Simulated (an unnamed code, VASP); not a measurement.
# Two plane-wave programs on Ni

```
CELL_PARAMETERS angstrom
2.28975 0.00000 0.00000
0.00000 2.28975 0.00000
0.00000 0.00000 2.28975
ATOMIC_POSITIONS crystal
Ni 0.00000 0.00000 0.00000
```

Alike in both runs: task single point; functional LDA; k mesh 23 × 23 × 23; occupations fermi-dirac, width 0.05 eV; collinear spin.

```csv
,VASP,unnamed code
version,VASP 6.6.1,unnamed code
potentials or method,"VASP PAW LDA potentials, release 64 (Ni), cutoff 520 eV","plane waves (420 eV) with PAW, scalar-relativistic"
valence electrons in the cell,10,18
```

|  | VASP | unnamed code | unnamed code less VASP |
| --- | --- | --- | --- |
| pressure (GPa) | -6.9 | -6.7 | +0.21 |
| net moment per atom (μB) | 0.45 | 0.50 | +0.046 |
| size of the moment on the site where the two differ most (μB) | 0.45 | 0.50 | +0.053 |

LDA's correlation is that of Perdew and Zunger in VASP and of Perdew and Wang (1992) in the unnamed code. Site moments also hang on the region over which each program counts them. VASP's potentials hold 10 valence electrons a cell and the unnamed code's 18, so a difference there can come from the potentials and not from the codes.
